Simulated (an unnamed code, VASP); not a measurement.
**Two plane-wave programs on Ba2SnF6**

```xyz
9
Lattice="0.0000 4.1270 4.1270 4.1270 0.0000 4.1270 4.1270 4.1270 0.0000" Properties=species:S:1:pos:R:3 pbc="T T T"
Ba    2.0635    2.0635    2.0635
Ba    6.1906    6.1906    6.1906
Sn    0.0000    0.0000    0.0000
F     1.9945    4.1270    4.1270
F     4.1270    1.9945    4.1270
F     4.1270    4.1270    1.9945
F     6.2596    4.1270    4.1270
F     4.1270    6.2596    4.1270
F     4.1270    4.1270    6.2596
```

Alike in both runs: task relaxation of cell and atoms; functional PBE; k mesh 4 × 4 × 4; occupations gaussian, width 0.1 eV; no spin polarisation.

```csv
,VASP,unnamed code
version,VASP 6.6.1,unnamed code
potentials or method,"VASP PAW PBE potentials, release 64 (Ba_sv, Sn_d, F), cutoff 600 eV","scalar-relativistic, plane waves, PAW"
valence electrons in the cell,76,76
```

VASP gave:

* gap on the k mesh at the Fermi level, each at its own relaxed structure (eV): 2.27
* relaxed volume (Å³/atom): 18.37
* relaxed cell length with the largest relative difference (Å): 6.161

**Question.** What did the unnamed code give for the same quantities?

**Answer.** gap on the k mesh at the Fermi level, each at its own relaxed structure (eV): 2.32; relaxed volume (Å³/atom): 18.31; relaxed cell length with the largest relative difference (Å): 6.154.

Spin-orbit coupling is off throughout. Noted on VASP's run: the volume moved by over 15 %.

Cost of the runs:

|  | VASP | unnamed code |
| --- | --- | --- |
| wall time | not given | 26 s |
| run on | 1 core | 1 thread |
| processor | Intel Xeon 6975P-C (Granite Rapids) | Intel Xeon Platinum 8488C (Sapphire Rapids) |
| launch command | `mpirun -np 1 vasp_std > vasp.out` | `dft run input.yaml --threads 1 --pin off --max-ram 2048MiB --backend cpu --events-out ev --progress --plain --runs-dir out` |

Each run was timed once on a host shared with other jobs, which can slow it. The unnamed code's time covers its whole relaxation, of 9 steps. The unnamed code was a development build. These times show the scale of the cost.
